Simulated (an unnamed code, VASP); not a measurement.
# Two plane-wave programs on GaSb3

File INCAR:

```
  ALGO = Normal
  EDIFF = 1E-7
  ENCUT = 520
  GGA = CA
  ISIF = 2
  ISMEAR = 0
  LASPH = True
  LCHARG = True
  LELF = True
  LREAL = False
  LVHAR = True
  LWAVE = False
  NBANDS = 22
  NELM = 60
  PREC = Accurate
  SIGMA = 0.15
```

KPOINTS

```
k-points
0
Gamma
  10 10 10
```

Contents of POSCAR:

```
GaSb3
1.0
    0.0000000000      3.7514449815      3.5563698425
    3.7514449815      0.0000000000      3.5563698425
    3.7514449815      3.7514449815      0.0000000000
Ga Sb
1 3
Direct
    0.0000000000      0.0000000000      0.0000000000
    0.2500000000      0.2500000000      0.2500000000
    0.7500000000      0.7500000000      0.7500000000
    0.5000000000      0.5000000000      0.5000000000
```

Input for the unnamed code:

```yaml
crystal:
  lattice:
    - [0.0, 3.7514449815, 3.5563698425]
    - [3.7514449815, 0.0, 3.5563698425]
    - [3.7514449815, 3.7514449815, 0.0]
  atoms:
    - { symbol: Ga, position: [0.0, 0.0, 0.0] }
    - { symbol: Sb, position: [0.25, 0.25, 0.25] }
    - { symbol: Sb, position: [0.75, 0.75, 0.75] }
    - { symbol: Sb, position: [0.5, 0.5, 0.5] }
basis:
  ecutwfc: 420
kpoints:
  mp_grid: { grid: [10, 10, 10] }
hamiltonian:
  xc: lda
  pseudopotentials: { kind: paw, paw: { folder: soft_1 } }
scf:
  occupations: { method: gaussian, width: 0.15 }
output:
  forces: true
  stress: true
  eigenvalues: true
```

Alike in both runs: task single point; functional LDA; k mesh 10 × 10 × 10; occupations gaussian, width 0.15 eV; no spin polarisation.

|  | VASP | unnamed code |
| --- | --- | --- |
| version | VASP 6.6.1 | unnamed code |
| potentials or method | VASP PAW LDA potentials, release 64 (Ga_d, Sb), cutoff 520 eV | scalar-relativistic, plane waves, PAW |
| valence electrons in the cell | 28 | 58 |

The unnamed code gave:

```
gap on the k mesh at the Fermi level (eV)                     : none
pressure (GPa)                                                : -2.9
traceless stress, the component that is largest in VASP (GPa) : 0.56
```

Task: Estimate VASP's values.

Result: gap on the k mesh at the Fermi level (eV): none; pressure (GPa): -2.8; traceless stress, the component that is largest in VASP (GPa): 0.58.

LDA's correlation is that of Perdew and Zunger in VASP and of Perdew and Wang (1992) in the unnamed code. A gap of «none» marks a metal or a gap that the smearing closes. VASP's potentials hold 28 valence electrons a cell and the unnamed code's 58, so a difference there can come from the potentials and not from the codes.

Spin-orbit coupling is off throughout.

How long it took:

- unnamed code: 20 s of wall time on 2 threads of an Arm Neoverse N1, started by `dft run input.yaml --threads 2 --pin off --max-ram 4096MiB --backend cpu --events-out ev --progress --plain --runs-dir out`.

Each run was timed once on a shared host, so it is rough. A run may also have computed things that aren't shown. The unnamed code was a development build. These times show the scale of the cost.
